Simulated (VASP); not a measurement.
# Be3Se2S (P3m1) in VASP: a series of runs

Runs on Be3Se2S. Level: PBE. Tasks: single point.

Everything below comes from runs of VASP 6.6.1. Logs are shortened: lines on timing, memory, paths and dates and some standing lists are left out, and cuts for length are marked.

## 1. The cell of the first run

It takes space group P3m1 (No. 156, trigonal). The conventional cell has a = 5.336 Å, b = 5.336 Å, c = 5.137 Å, α = 90.00°, β = 90.00°, γ = 120.00°. Within 2.6 Å of Be (site symmetry m) lie 1 S at 1.96 Å and 2 Be at 2.14 Å. Se (site symmetry 3m) has 2 Se at 2.56 to 2.58 Å and 6 Be at 2.99 Å within 3.4 Å. Se (site symmetry 3m) has 2 Se at 2.56 to 2.58 Å and 6 Be at 2.96 Å and 3 S at 3.14 Å within 3.4 Å. S (site symmetry 3m) has 3 Be at 1.96 Å within 2.6 Å.

The cell was generated, and may not be a known phase.

## 2. Single point, PBE

Input file INCAR:

```
ALGO     = Normal         # electronic algorithm
EDIFF    = 1E-6           # SCF threshold, eV
ENCUT    = 600            # plane-wave cutoff, eV
GGA      = PE             # functional
GGA_COMPAT= F            
ISIF     = 2              # what is computed and relaxed
ISMEAR   = 0              # smearing method
LASPH    = T              # aspherical terms in the spheres
LCHARG   = F              # write CHGCAR
LREAL    = F              # projectors in reciprocal space
LWAVE    = F              # write WAVECAR
NBANDS   = 21             # bands
NELM     = 120            # most SCF steps
PREC     = Accurate       # precision mode
SIGMA    = 0.15           # smearing width, eV
```

Input file KPOINTS:

```
k-points
0
Gamma
  3 3 3
```

Input file POSCAR:

```
Be3Se2S
1.0
    5.3358575243      0.0000000000      0.0000000000
   -2.6679287622      4.6209881670      0.0000000000
    0.0000000000      0.0000000000      5.1370963782
Be Se S
3 2 1
Direct
    0.1995396957      0.8004603043      0.3668911011
    0.1995396957      0.3990793914      0.3668911011
    0.6009206086      0.8004603043      0.3668911011
    0.6666666667      0.3333333333      0.1097559500
    0.6666666667      0.3333333333      0.6074635701
    0.0000000000      0.0000000000      0.4943269664
```

Potentials or basis: VASP PAW PBE potentials, release 64 (Be, Se, S).

The run is started by

```bash
$ cat potpaw_PBE.64/Be/POTCAR potpaw_PBE.64/Se/POTCAR potpaw_PBE.64/S/POTCAR > POTCAR
$ mpirun -np 1 vasp_std > vasp.out
```

OUTCAR:

```text
EDIFF = 1E-6
   ENCUT = 600
   GGA = PE
   ISIF = 2
   ISMEAR = 0
   LASPH = T
   LREAL = F
   NELM = 120
   PREC = Accurate

 ion  position               nearest neighbor table
   1  0.200  0.800  0.367-   6 1.96   3 2.14   2 2.14
   2  0.200  0.399  0.367-   6 1.96   3 2.14   1 2.14
   3  0.601  0.800  0.367-   6 1.96   2 2.14   1 2.14
   4  0.667  0.333  0.110-   5 2.56   5 2.58
   5  0.667  0.333  0.607-   4 2.56   4 2.58
   6  0.000  0.000  0.494-   3 1.96   2 1.96   1 1.96

  LATTYP: Found a hexagonal cell.
 ALAT       =     5.3358575243
 C/A-ratio  =     0.9627499150

  Lattice vectors:

 A1 = (   5.3358575243,   0.0000000000,   0.0000000000)
 A2 = (  -2.6679287622,   4.6209881670,   0.0000000000)
 A3 = (   0.0000000000,   0.0000000000,   5.1370963782)

Analysis of symmetry for initial positions (statically):
=====================================================================
 Subroutine PRICEL returns:
 Original cell was already a primitive cell.

 Routine SETGRP: Setting up the symmetry group for a
 hexagonal supercell.

 Subroutine GETGRP returns: Found  6 space group operations
 (whereof  6 operations were pure point group operations)
 out of a pool of 24 trial point group operations.

The static configuration has the point symmetry C_3v.

Analysis of symmetry for dynamics (positions and initial velocities):
=====================================================================
 Subroutine PRICEL returns:
 Original cell was already a primitive cell.

 Routine SETGRP: Setting up the symmetry group for a
 hexagonal supercell.

 Subroutine GETGRP returns: Found  6 space group operations
 (whereof  6 operations were pure point group operations)
 out of a pool of 24 trial point group operations.

The dynamic configuration has the point symmetry C_3v.

 Subroutine INISYM returns: Found  6 space group operations
 (whereof  6 operations are pure point group operations),
 and found     1 'primitive' translations

----------------------------------------------------------------------------------------

                                     Primitive cell

  volume of cell :     126.6650

  direct lattice vectors                    reciprocal lattice vectors
     5.335857524  0.000000000  0.000000000     0.187411301  0.108201965  0.000000000
    -2.667928762  4.620988167  0.000000000     0.000000000  0.216403930  0.000000000
     0.000000000  0.000000000  5.137096378     0.000000000  0.000000000  0.194662495

  length of vectors
     5.335857524  5.335857524  5.137096378     0.216403930  0.216403930  0.194662495

  position of ions in fractional coordinates (direct lattice)
     0.199539696  0.800460304  0.366891101
     0.199539696  0.399079391  0.366891101
     0.600920609  0.800460304  0.366891101
     0.666666667  0.333333333  0.109755950
     0.666666667  0.333333333  0.607463570
     0.000000000  0.000000000  0.494326966

  ion indices of the primitive-cell ions
   primitive index   ion index
                 1           1
                 2           2
                 3           3
                 4           4
                 5           5
                 6           6

----------------------------------------------------------------------------------------

 KPOINTS: k-points

Automatic generation of k-mesh.
 Grid dimensions read from file:
 generate k-points for:    3    3    3

 Generating k-lattice:

  Cartesian coordinates                     Fractional coordinates (reciprocal lattice)
     0.062470434  0.036067322  0.000000000     0.333333333  0.000000000  0.000000000
     0.000000000  0.072134643  0.000000000     0.000000000  0.333333333  0.000000000
     0.000000000  0.000000000  0.064887498     0.000000000  0.000000000  0.333333333

  Length of vectors
     0.072134643  0.072134643  0.064887498

  Shift w.r.t. Gamma in fractional coordinates (k-lattice)
     0.000000000  0.000000000  0.000000000

 Subroutine IBZKPT returns following result:
 ===========================================

 Found      7 irreducible k-points:

 Following reciprocal coordinates:
            Coordinates               Weight
  0.000000  0.000000  0.000000      1.000000
  0.333333  0.000000  0.000000      6.000000
  0.333333  0.333333  0.000000      2.000000
  0.000000  0.000000  0.333333      2.000000
  0.333333  0.000000  0.333333      6.000000
  0.000000  0.333333  0.333333      6.000000
  0.333333  0.333333  0.333333      4.000000
   k-points           NKPTS =      7   k-points in BZ     NKDIM =      7   number of bands    NBANDS=     21
   number of dos      NEDOS =    301   number of ions     NIONS =      6
   total plane-waves  NPLWV =  96768
   dimension x,y,z NGX =    48 NGY =   48 NGZ =   42
   dimension x,y,z NGXF=    96 NGYF=   96 NGZF=   84
   ions per type =               3   2   1
   NGX,Y,Z   is equivalent  to a cutoff of  14.96, 14.96, 13.59 a.u.
   NGXF,Y,Z  is equivalent  to a cutoff of  29.91, 29.91, 27.18 a.u.
 SYSTEM =  unknown system
   PREC   = accura    normal or accurate (medium, high low for compatibility)
   ISTART =      0    job   : 0-new  1-cont  2-samecut
   ICHARG =      2    charge: 1-file 2-atom 10-const
   ISPIN  =      1    spin polarized calculation?
   LNONCOLLINEAR =      F non collinear calculations
   LSORBIT =      F    spin-orbit coupling
   LASPH  =      T    aspherical Exc in radial PAW
   ENCUT  =  600.0 eV  44.10 Ry    6.64 a.u.  10.66 10.66 10.26*2*pi/ulx,y,z
   NELM   =    120;   NELMIN=  2; NELMDL= -5     # of ELM steps
   EDIFF  = 0.1E-05   stopping-criterion for ELM
   LREAL  =      F    real-space projection
   EDIFFG = 0.1E-04   stopping-criterion for IOM
   NSW    =      0    number of steps for IOM
   IBRION =     -1    ionic relax: 0-MD 1-quasi-New 2-CG
   NFREE  =      0    steps in history (QN), initial steepest desc. (CG)
   ISIF   =      2    stress and relaxation
   ISYM   =      2    0-nonsym 1-usesym 2-fastsym
   POTIM  = 0.5000    time-step for ionic-motion
   TEBEG  =    0.0;   TEEND  =   0.0 temperature during run
   PSTRESS=    0.0 pullay stress
   NELECT =      24.0000    total number of electrons
   NUPDOWN=      -1.0000    fix difference up-down
   EMIN   =  10.00;   EMAX   =-10.00  energy-range for DOS
   EFERMI =   0.00;   METHOD = LEGACY
   ISMEAR =     0;   SIGMA  =   0.15  broadening in eV -4-tet -1-fermi 0-gaus
   EFERMI_NEDOS =   21; number of points for ismear=-14 and -15
   IALGO  =     38    algorithm
   IMIX   =      4    mixing-type and parameters
     AMIX     =   0.40;   BMIX     =  1.00
     AMIX_MAG =   1.60;   BMIX_MAG =  1.00
  volume/ion in A,a.u.               =      21.11       142.46
  Fermi-wavevector in a.u.,A,eV,Ry     =   0.940285  1.776882 12.029407  0.884136
  Thomas-Fermi vector in A             =   2.067682
   LORBIT       =      0    0 simple, 1 ext, 2 COOP (PROOUT), +10 PAW based schemes
   GGA     = PE    functional components
   LHFCALC =     F    Hartree Fock is set to
   AEXX    =    0.0000 exact exchange contribution
   IVDW    =     0    specifies the selected vdW correction
   LEPSILON=     F    determine dielectric tensor
   LRPA    =     F    only Hartree local field effects (RPA)
 non-spin polarized calculation
 Gauss-broadening in eV      SIGMA  =   0.15
  energy-cutoff  :      600.00
  volume of cell :      126.67
 maximum number of plane-waves:      4268
 NGX is ok and might be reduce to    42

 number of electron      23.9999999 magnetization

 Free energy of the ion-electron system (eV)
  ---------------------------------------------------
  ext. energy  EPLUGINS =         0.00000000
  ---------------------------------------------------
  free energy    TOTEN  =       -21.76398810 eV

  energy without entropy =      -21.76398810  energy(sigma->0) =      -21.76398810

 E-fermi :   2.8547     XC(G=0):  -8.2405

 val. band max:        2.1960205749   @ k =   0.3333   0.3333   0.0000
 cond. band min:       3.6077006055   @ k =   0.0000   0.0000   0.3333
 fundamental gap:      1.4116800306
 Fermi energy:         2.8546671639

 k-point     1 :       0.0000    0.0000    0.0000
  band No.  band energies     occupation
      1     -12.3832      2.00000
      2     -10.5674      2.00000
      3      -8.2524      2.00000
      4      -3.8722      2.00000
      5      -2.9526      2.00000
      6      -2.9526      2.00000
[... 13 lines left out ...]
     20       9.5063      0.00000
     21       9.5063      0.00000

 k-point     2 :       0.3333    0.0000    0.0000
  band No.  band energies     occupation
      1     -12.1656      2.00000
      2     -10.8545      2.00000
      3      -8.2811      2.00000
      4      -4.0335      2.00000
      5      -3.3646      2.00000
      6      -3.1429      2.00000
[... 13 lines left out ...]
     20       7.9820      0.00000
     21       8.8386      0.00000

 k-point     3 :       0.3333    0.3333    0.0000
  band No.  band energies     occupation
      1     -12.0121      2.00000
      2     -11.0426      2.00000
      3      -8.2888      2.00000
      4      -4.1865      2.00000
      5      -3.9787      2.00000
      6      -1.8990      2.00000
[... 13 lines left out ...]
     20       8.0322      0.00000
     21       8.3820      0.00000

 k-point     4 :       0.0000    0.0000    0.3333
  band No.  band energies     occupation
      1     -11.9898      2.00000
      2     -10.5894      2.00000
      3      -9.5154      2.00000
      4      -2.8301      2.00000
      5      -2.8301      2.00000
      6      -1.7871      2.00000
[... 13 lines left out ...]
     20      10.4003      0.00000
     21      10.6332      0.00000

 k-point     5 :       0.3333    0.0000    0.3333
  band No.  band energies     occupation
      1     -11.7151      2.00000
      2     -10.7917      2.00000
      3      -9.7142      2.00000
      4      -3.2218      2.00000
      5      -3.1923      2.00000
      6      -1.8764      2.00000
[... 13 lines left out ...]
     20       8.3813      0.00000
     21       9.1382      0.00000

 k-point     6 :       0.0000    0.3333    0.3333
  band No.  band energies     occupation
      1     -11.7152      2.00000
      2     -10.7916      2.00000
      3      -9.7142      2.00000
      4      -3.2210      2.00000
      5      -3.2032      2.00000
      6      -1.8533      2.00000
[... 13 lines left out ...]
     20       8.5379      0.00000
     21       9.3581      0.00000

 k-point     7 :       0.3333    0.3333    0.3333
  band No.  band energies     occupation
      1     -11.4607      2.00000
      2     -11.0297      2.00000
      3      -9.7857      2.00000
      4      -4.0218      2.00000
      5      -2.2819      2.00000
      6      -1.6489      2.00000
[... 13 lines left out ...]
     20       8.4982      0.00000
     21       8.8971      0.00000

------------------------ aborting loop because EDIFF is reached ----------------------------------------

  FORCE on cell =-STRESS in cart. coord.  units (eV):
  Direction    XX          YY          ZZ          XY          YZ          ZX
  --------------------------------------------------------------------------------------
  -------------------------------------------------------------------------------------
  Total       -0.0474709     -0.0474709      0.2750245      0.0000000     -0.0000000      0.0000000
  in kB       -0.6004559     -0.6004559      3.4787656      0.0000000     -0.0000000      0.0000000
  external PRESSURE =       0.7592846 kB  Pullay stress =       0.0000000 kB

 VOLUME and BASIS-vectors are now :
 -----------------------------------------------------------------------------
  energy-cutoff  :      600.00
  volume of cell :      126.67
      direct lattice vectors                 reciprocal lattice vectors
     5.335857524  0.000000000  0.000000000     0.187411301  0.108201965  0.000000000
    -2.667928762  4.620988167  0.000000000     0.000000000  0.216403930  0.000000000
     0.000000000  0.000000000  5.137096378     0.000000000  0.000000000  0.194662495

 POSITION                                       TOTAL-FORCE (eV/Angst)
 -----------------------------------------------------------------------------------
     -1.07086      3.69892      1.88475        -0.010810      0.006241      0.003480
     -0.00000      1.84414      1.88475         0.000000     -0.012483      0.003480
      1.07086      3.69892      1.88475         0.010810      0.006241      0.003480
      2.66793      1.54033      0.56383        -0.000000     -0.000000      0.049296
      2.66793      1.54033      3.12060        -0.000000     -0.000000     -0.046946
      0.00000      0.00000      2.53941        -0.000000     -0.000000     -0.012789
 -----------------------------------------------------------------------------------
    total drift:                               -0.000000      0.000000      0.000471

  FREE ENERGIE OF THE ION-ELECTRON SYSTEM (eV)
  ---------------------------------------------------
  free  energy   TOTEN  =       -21.7639880970 eV

  energy  without entropy=      -21.7639880970  energy(sigma->0) =      -21.76398810
```

It used 39 s of CPU time on 1 thread of Intel Xeon 8481C, with other jobs on the host.

What came out:

```yaml
Free_energy: -21.7640 eV
Pressure: 0.1 GPa
Largest_force: 0.049 eV/Å
Band_gap_on_the_k_mesh: 1.41 eV (least direct gap 1.72 eV)
```

Forces in eV/Å, atoms in the order of the input:
```
Be  -0.011  0.006  0.003
Be   0.000 -0.012  0.003
Be   0.011  0.006  0.003
Se   0.000  0.000  0.049
Se   0.000  0.000 -0.047
S    0.000  0.000 -0.013
```

Caveat: the k points lie up to 0.45 Å⁻¹ apart. A k mesh can miss the band edges.

(Part 1 of 2 ends here.)
